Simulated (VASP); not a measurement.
The system is Si6Sn.

```
Si Sn
1.0
     0.00000    3.94261    3.94261
     3.94261    0.00000    3.94261
     3.94261    3.94261    0.00000
Si Sn
6 1
Direct
  0.50000 0.00000 0.00000
  0.00000 0.50000 0.50000
  0.00000 0.50000 0.00000
  0.50000 0.00000 0.50000
  0.00000 0.00000 0.50000
  0.50000 0.50000 0.00000
  0.50000 0.50000 0.50000
```

The cell was generated, and may not be a known phase.

* Program: VASP 6.6.1
* Task: relaxation of cell and atoms
* Functional: PBE
* Potentials or basis: VASP PAW PBE potentials, release 64 (Si, Sn_d)
* Cutoff: 500 eV
* k mesh: 4 × 4 × 4
* Occupations: gaussian, width 0.2 eV
* Spin: no spin polarisation

At the start: pressure 3.6 GPa; volume 17.51 Å³/atom.

**Question.** How do energy, volume and symmetry change on relaxing?

**Answer.** Over 3 steps the energy falls by 8.3 meV/atom and the volume is 18.29 Å³/atom (+4.4 %); space group Fm-3m (No. 225, to 0.1 Å) before and after.

Step by step:
```tsv
step	energy change (eV)	largest force (eV/Å)	pressure (GPa)	volume (Å³)
1	0.0000	0.0000	3.57	122.57
2	-0.0538	0.0000	-0.90	129.63
3	-0.0584	0.0000	0.01	128.01
```

Final structure:
```yaml
crystal:
  lattice:
    - [0.00000, 4.00016, 4.00016]
    - [4.00016, 0.00000, 4.00016]
    - [4.00016, 4.00016, 0.00000]
  atoms:
    - { symbol: Si, position: [0.50000, 0.00000, 0.00000] }
    - { symbol: Si, position: [0.00000, 0.50000, 0.50000] }
    - { symbol: Si, position: [0.00000, 0.50000, 0.00000] }
    - { symbol: Si, position: [0.50000, 0.00000, 0.50000] }
    - { symbol: Si, position: [0.00000, 0.00000, 0.50000] }
    - { symbol: Si, position: [0.50000, 0.50000, 0.00000] }
    - { symbol: Sn, position: [0.50000, 0.50000, 0.50000] }
```

Caveat: the highest band is partly filled, so the run has too few bands.

Time and hardware: a run of the PBE cell relaxation behind this (7 atoms in its input) needed 59 s (wall time) on one MPI rank of Intel Xeon 8481C. Launch command: `mpirun -np 1 vasp_std > vasp.out`. The host was shared with other jobs, which can slow a run.
